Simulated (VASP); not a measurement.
# CrO2 (Pnnm) in VASP: further runs

The runs below take CrO2 through single point, with PBE.

All numbers are computed with VASP 6.6.1; they aren't measurements. Logs are shortened: lines on timing, memory, paths and dates and some standing lists are left out, and cuts for length are marked.

**1. The cell of the first run**

The typed cell holds 6 atoms: a = 4.537 Å, b = 4.538 Å, c = 2.692 Å, α = 90.00°, β = 90.00°, γ = 90.00°.

**2. Single point, PBE**

INCAR

```
SYSTEM = CrO2
  PREC = Accurate
  ENCUT = 520
  EDIFF = 1E-6
  ISMEAR = 0
  SIGMA = 0.1
  LREAL = .False.
  LASPH = .True.
  NELM = 100
  ALGO = Normal
  ISIF = 2
  LWAVE = .False.
  LCHARG = .True.
  GGA = PE
  LELF = .True.
  LVHAR = .True.
  NBANDS = 33
```

KPOINTS

```
Automatic mesh
0
Gamma
  8 8 12
  0 0 0
```

POSCAR

```
CrO2
1.0
    4.5374667954      0.0000000000      0.0000000000
    0.0000000000      4.5384910412      0.0000000000
    0.0000000000      0.0000000000      2.6920686360
Cr O
2 4
Direct
    0.5000000000      0.5000000000      0.5000000000
    0.0000000000      0.0000000000      0.0000000000
    0.7923645374      0.2074662262      0.5000000000
    0.2076354626      0.7925337738      0.5000000000
    0.7076354626      0.7074662262      0.0000000000
    0.2923645374      0.2925337738      0.0000000000
```

Potentials or basis: VASP PAW PBE potentials, release 64 (Cr_pv, O).

Started as:

```console
$ cat potpaw_PBE.64/Cr_pv/POTCAR potpaw_PBE.64/O/POTCAR > POTCAR
$ mpirun -np 1 vasp_std > vasp.out
```

OUTCAR:

```text
SYSTEM = CrO2
   PREC = Accurate
   ENCUT = 520
   EDIFF = 1E-6
   ISMEAR = 0
   LREAL = .False.
   LASPH = .True.
   NELM = 100
   ISIF = 2
   GGA = PE

 ion  position               nearest neighbor table
   1  0.500  0.500  0.500-   3 1.88   4 1.88   5 1.89   6 1.89   5 1.89   6 1.89
   2  0.000  0.000  0.000-   5 1.88   6 1.88   3 1.89   4 1.89   3 1.89   4 1.89
   3  0.792  0.207  0.500-   1 1.88   2 1.89   2 1.89
   4  0.208  0.793  0.500-   1 1.88   2 1.89   2 1.89
   5  0.708  0.707  0.000-   2 1.88   1 1.89   1 1.89
   6  0.292  0.293  0.000-   2 1.88   1 1.89   1 1.89

  LATTYP: Found a simple orthorhombic cell.
 ALAT       =     2.6920686360
 B/A-ratio  =     1.6854944687
 C/A-ratio  =     1.6858749367

  Lattice vectors:

 A1 = (   0.0000000000,   0.0000000000,   2.6920686360)
 A2 = (   4.5374667954,   0.0000000000,   0.0000000000)
 A3 = (   0.0000000000,   4.5384910412,   0.0000000000)

Analysis of symmetry for initial positions (statically):
=====================================================================
 Subroutine PRICEL returns:
 Original cell was already a primitive cell.

 Routine SETGRP: Setting up the symmetry group for a
 simple orthorhombic supercell.

 Subroutine GETGRP returns: Found  8 space group operations
 (whereof  4 operations were pure point group operations)
 out of a pool of  8 trial point group operations.

The static configuration has the point symmetry C_2h.
 The point group associated with its full space group is D_2h.

Analysis of symmetry for dynamics (positions and initial velocities):
=====================================================================
 Subroutine PRICEL returns:
 Original cell was already a primitive cell.

 Routine SETGRP: Setting up the symmetry group for a
 simple orthorhombic supercell.

 Subroutine GETGRP returns: Found  8 space group operations
 (whereof  4 operations were pure point group operations)
 out of a pool of  8 trial point group operations.

The dynamic configuration has the point symmetry C_2h.
 The point group associated with its full space group is D_2h.

 Subroutine INISYM returns: Found  8 space group operations
 (whereof  4 operations are pure point group operations),
 and found     1 'primitive' translations

----------------------------------------------------------------------------------------

                                     Primitive cell

  volume of cell :      55.4384

  direct lattice vectors                    reciprocal lattice vectors
     4.537466795  0.000000000  0.000000000     0.220387288  0.000000000  0.000000000
     0.000000000  4.538491041  0.000000000     0.000000000  0.220337551  0.000000000
     0.000000000  0.000000000  2.692068636     0.000000000  0.000000000  0.371461554

  length of vectors
     4.537466795  4.538491041  2.692068636     0.220387288  0.220337551  0.371461554

  position of ions in fractional coordinates (direct lattice)
     0.500000000  0.500000000  0.500000000
     0.000000000  0.000000000  0.000000000
     0.792364537  0.207466226  0.500000000
     0.207635463  0.792533774  0.500000000
     0.707635463  0.707466226  0.000000000
     0.292364537  0.292533774  0.000000000

  ion indices of the primitive-cell ions
   primitive index   ion index
                 1           1
                 2           2
                 3           3
                 4           4
                 5           5
                 6           6

----------------------------------------------------------------------------------------

 KPOINTS: Automatic mesh

Automatic generation of k-mesh.
 Grid dimensions read from file:
 generate k-points for:    8    8   12

 Generating k-lattice:

  Cartesian coordinates                     Fractional coordinates (reciprocal lattice)
     0.027548411  0.000000000  0.000000000     0.125000000  0.000000000  0.000000000
     0.000000000  0.027542194  0.000000000     0.000000000  0.125000000  0.000000000
     0.000000000  0.000000000  0.030955130     0.000000000  0.000000000  0.083333333

  Length of vectors
     0.027548411  0.027542194  0.030955130

  Shift w.r.t. Gamma in fractional coordinates (k-lattice)
     0.000000000  0.000000000  0.000000000

 Subroutine IBZKPT returns following result:
 ===========================================

 Found    175 irreducible k-points:

 Following reciprocal coordinates:
            Coordinates               Weight
  0.000000  0.000000  0.000000      1.000000
  0.125000  0.000000  0.000000      2.000000
  0.250000  0.000000  0.000000      2.000000
  0.375000  0.000000  0.000000      2.000000
  0.500000  0.000000  0.000000      1.000000
  0.000000  0.125000  0.000000      2.000000
[... 16 lines left out ...]
  0.250000  0.500000  0.000000      2.000000
  0.375000  0.500000  0.000000      2.000000
 [... further k-points ...]
   k-points           NKPTS =    175   k-points in BZ     NKDIM =    175   number of bands    NBANDS=     33
   number of dos      NEDOS =    301   number of ions     NIONS =      6
   total plane-waves  NPLWV =  25920
   dimension x,y,z NGX =    36 NGY =   36 NGZ =   20
   dimension x,y,z NGXF=    72 NGYF=   72 NGZF=   40
   ions per type =               2   4
   NGX,Y,Z   is equivalent  to a cutoff of  13.19, 13.19, 12.35 a.u.
   NGXF,Y,Z  is equivalent  to a cutoff of  26.38, 26.37, 24.70 a.u.
 SYSTEM =  CrO2
   PREC   = accura    normal or accurate (medium, high low for compatibility)
   ISTART =      0    job   : 0-new  1-cont  2-samecut
   ICHARG =      2    charge: 1-file 2-atom 10-const
   ISPIN  =      1    spin polarized calculation?
   LNONCOLLINEAR =      F non collinear calculations
   LSORBIT =      F    spin-orbit coupling
   LASPH  =      T    aspherical Exc in radial PAW
   ENCUT  =  520.0 eV  38.22 Ry    6.18 a.u.   8.44  8.44  5.01*2*pi/ulx,y,z
   NELM   =    100;   NELMIN=  2; NELMDL= -5     # of ELM steps
   EDIFF  = 0.1E-05   stopping-criterion for ELM
   LREAL  =      F    real-space projection
   EDIFFG = 0.1E-04   stopping-criterion for IOM
   NSW    =      0    number of steps for IOM
   IBRION =     -1    ionic relax: 0-MD 1-quasi-New 2-CG
   NFREE  =      0    steps in history (QN), initial steepest desc. (CG)
   ISIF   =      2    stress and relaxation
   ISYM   =      2    0-nonsym 1-usesym 2-fastsym
   POTIM  = 0.5000    time-step for ionic-motion
   TEBEG  =    0.0;   TEEND  =   0.0 temperature during run
   PSTRESS=    0.0 pullay stress
   NELECT =      48.0000    total number of electrons
   NUPDOWN=      -1.0000    fix difference up-down
   EMIN   =  10.00;   EMAX   =-10.00  energy-range for DOS
   EFERMI =   0.00;   METHOD = LEGACY
   ISMEAR =     0;   SIGMA  =   0.10  broadening in eV -4-tet -1-fermi 0-gaus
   EFERMI_NEDOS =   21; number of points for ismear=-14 and -15
   IALGO  =     38    algorithm
   IMIX   =      4    mixing-type and parameters
     AMIX     =   0.40;   BMIX     =  1.00
     AMIX_MAG =   1.60;   BMIX_MAG =  1.00
  volume/ion in A,a.u.               =       9.24        62.35
  Fermi-wavevector in a.u.,A,eV,Ry     =   1.560336  2.948608 33.125417  2.434649
  Thomas-Fermi vector in A             =   2.663563
   LORBIT       =      0    0 simple, 1 ext, 2 COOP (PROOUT), +10 PAW based schemes
   GGA     = PE    functional components
   LHFCALC =     F    Hartree Fock is set to
   AEXX    =    0.0000 exact exchange contribution
   IVDW    =     0    specifies the selected vdW correction
   LEPSILON=     F    determine dielectric tensor
   LRPA    =     F    only Hartree local field effects (RPA)
 non-spin polarized calculation
 Gauss-broadening in eV      SIGMA  =   0.10
  energy-cutoff  :      520.00
  volume of cell :       55.44
 maximum number of plane-waves:      1511
 NGX is ok and might be reduce to    36
   NGX = 17   NGY = 17   NGZ = 11

 number of electron      47.9999963 magnetization

 Free energy of the ion-electron system (eV)
  ---------------------------------------------------
  ext. energy  EPLUGINS =         0.00000000
  ---------------------------------------------------
  free energy    TOTEN  =       -49.46285486 eV

  energy without entropy =      -49.43836366  energy(sigma->0) =      -49.45060926

 E-fermi :   6.2098     XC(G=0): -12.0933

 val. band max:        6.2076735721   @ k =   0.1250   0.1250   0.5000
 cond. band min:       6.2189492199   @ k =   0.3750   0.1250   0.2500
 fundamental gap:      0.0112756478
 Fermi energy:         6.2098281121

 k-point     1 :       0.0000    0.0000    0.0000
  band No.  band energies     occupation
      1     -38.0169      2.00000
      2     -38.0169      2.00000
      3     -37.9010      2.00000
      4     -37.9010      2.00000
      5     -37.8836      2.00000
      6     -37.8719      2.00000
[... 25 lines left out ...]
     32      11.2427      0.00000
     33      12.0290      0.00000

 k-point     2 :       0.1250    0.0000    0.0000
  band No.  band energies     occupation
      1     -38.0159      2.00000
      2     -38.0159      2.00000
      3     -37.9020      2.00000
      4     -37.9020      2.00000
      5     -37.8831      2.00000
      6     -37.8724      2.00000
[... 25 lines left out ...]
     32      11.1282      0.00000
     33      12.0298      0.00000

 k-point     3 :       0.2500    0.0000    0.0000
  band No.  band energies     occupation
      1     -38.0137      2.00000
      2     -38.0136      2.00000
      3     -37.9046      2.00000
      4     -37.9045      2.00000
      5     -37.8818      2.00000
      6     -37.8736      2.00000
[... 25 lines left out ...]
     32      10.7950      0.00000
     33      12.0316      0.00000

 k-point     4 :       0.3750    0.0000    0.0000
  band No.  band energies     occupation
      1     -38.0113      2.00000
      2     -38.0112      2.00000
      3     -37.9073      2.00000
      4     -37.9072      2.00000
      5     -37.8800      2.00000
      6     -37.8755      2.00000
[... 673 lines left out ...]
     32       9.5782      0.00000
     33      12.0346      0.00000

 k-point    23 :       0.2500    0.5000    0.0000
  band No.  band energies     occupation
      1     -38.0149      2.00000
      2     -38.0149      2.00000
      3     -37.9038      2.00000
      4     -37.9038      2.00000
      5     -37.8777      2.00000
      6     -37.8777      2.00000
[... 25 lines left out ...]
     32       9.6734      0.00000
     33      12.0353      0.00000

 k-point    24 :       0.3750    0.5000    0.0000
  band No.  band energies     occupation
      1     -38.0181      2.00000
      2     -38.0181      2.00000
      3     -37.9008      2.00000
      4     -37.9008      2.00000
      5     -37.8777      2.00000
      6     -37.8777      2.00000
[... 25 lines left out ...]
     32       9.7904      0.00000
     33      12.0358      0.00000

 [... further k-points ...]

------------------------ aborting loop because EDIFF is reached ----------------------------------------

  FORCE on cell =-STRESS in cart. coord.  units (eV):
  Direction    XX          YY          ZZ          XY          YZ          ZX
  --------------------------------------------------------------------------------------
  -------------------------------------------------------------------------------------
  Total        0.2434118      0.2375080      0.2849128     -0.0000000      0.0000000      0.0000000
  in kB        7.0346283      6.8640074      8.2340124     -0.0000000      0.0000000      0.0000000
  external PRESSURE =       7.3775494 kB  Pullay stress =       0.0000000 kB

 VOLUME and BASIS-vectors are now :
 -----------------------------------------------------------------------------
  energy-cutoff  :      520.00
  volume of cell :       55.44
      direct lattice vectors                 reciprocal lattice vectors
     4.537466795  0.000000000  0.000000000     0.220387288  0.000000000  0.000000000
     0.000000000  4.538491041  0.000000000     0.000000000  0.220337551  0.000000000
     0.000000000  0.000000000  2.692068636     0.000000000  0.000000000  0.371461554

 POSITION                                       TOTAL-FORCE (eV/Angst)
 -----------------------------------------------------------------------------------
      2.26873      2.26925      1.34603         0.000000      0.000000      0.000000
      0.00000      0.00000      0.00000         0.000000      0.000000      0.000000
      3.59533      0.94158      1.34603        -0.011854      0.012196     -0.000000
      0.94214      3.59691      1.34603         0.011854     -0.012196      0.000000
      3.21087      3.21083      0.00000         0.011854      0.012196      0.000000
      1.32659      1.32766      0.00000        -0.011854     -0.012196     -0.000000
 -----------------------------------------------------------------------------------
    total drift:                                0.000000      0.000000      0.000000

  FREE ENERGIE OF THE ION-ELECTRON SYSTEM (eV)
  ---------------------------------------------------
  free  energy   TOTEN  =       -49.4628548582 eV

  energy  without entropy=      -49.4383636646  energy(sigma->0) =      -49.45060926
```

It took 2 min on 1 thread of Intel Xeon 6975P-C (Granite Rapids), shared host; peak memory 0.35 GiB.

What came out:

```
Free energy            : -49.4629 eV
Pressure               : 0.7 GPa
Largest force          : 0.017 eV/Å
Band gap on the k mesh : zero (bands 24 and 25 overlap by 0.94 eV)
```

Forces on the atoms (eV/Å):
```
Cr   0.000  0.000  0.000
Cr   0.000  0.000  0.000
O   -0.012  0.012  0.000
O    0.012 -0.012  0.000
O    0.012  0.012  0.000
O   -0.012 -0.012  0.000
```

Stress tensor (GPa, compression positive):
```
0.70 0.00 0.00
0.00 0.69 0.00
0.00 0.00 0.82
```

Caveat: the run has no spin polarisation; semilocal functionals often make such compounds metallic where correlation or magnetic order opens a gap, which also shifts bond lengths. With open d or f shells a metallic result of PBE can be an artefact of self-interaction; +U or a hybrid may open a gap.

(Continued in part 2 of 2.)

The gap in the log of VASP goes by the Fermi energy; the results here count the filled bands.